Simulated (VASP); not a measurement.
Here is a VASP 6.6.1 calculation.

The input INCAR:

```
ALGO = Normal ; EDIFF = 1E-6
ENCUT = 520 ; GGA = PE
GGA_COMPAT = False ; ISIF = 2
ISMEAR = 0 ; LASPH = True
LCHARG = False ; LREAL = False
LWAVE = False ; NBANDS = 26
NELM = 120 ; PREC = Accurate
SIGMA = 0.03
```

File KPOINTS:

```
k-points
0
Gamma
  8 6 4
```

POSCAR

```
AlBPN
1.0
    3.2160327198      0.0000000000      0.0000000000
    0.0000000000      4.5481570196      0.0000000000
    0.0000000000      0.0000000000      6.2907641764
B P Al N
2 2 2 2
Direct
    0.0000000000     -0.0498472391     -0.0230199211
    0.5000000000      0.4501527609      0.2786415285
    0.5000000000      0.2047509076      0.0161518985
    0.0000000000      0.7047509076      0.2394697089
    0.0000000000      0.0551715323      0.5171776174
    0.5000000000      0.5551715323      0.7384439900
    0.5000000000      0.2899247992      0.5012985137
    0.0000000000      0.7899247992      0.7543230937
```

Potentials or basis: VASP PAW PBE potentials, release 64 (B, P, Al, N).

Command:

```bash
$ cat potpaw_PBE.64/B/POTCAR potpaw_PBE.64/P/POTCAR potpaw_PBE.64/Al/POTCAR potpaw_PBE.64/N/POTCAR > POTCAR
$ mpirun -np 1 vasp_std > vasp.out
```

(1) Predict the largest force.

(2) Estimate the pressure.

Answers

(1) 0.041 eV/Å.

(2) 0.1 GPa.

Cost: the PBE single point behind this (8 atoms in its input) took 4.2 min of wall time on one MPI rank of Intel Xeon 8259CL. The host was shared with other jobs, which can slow a run.
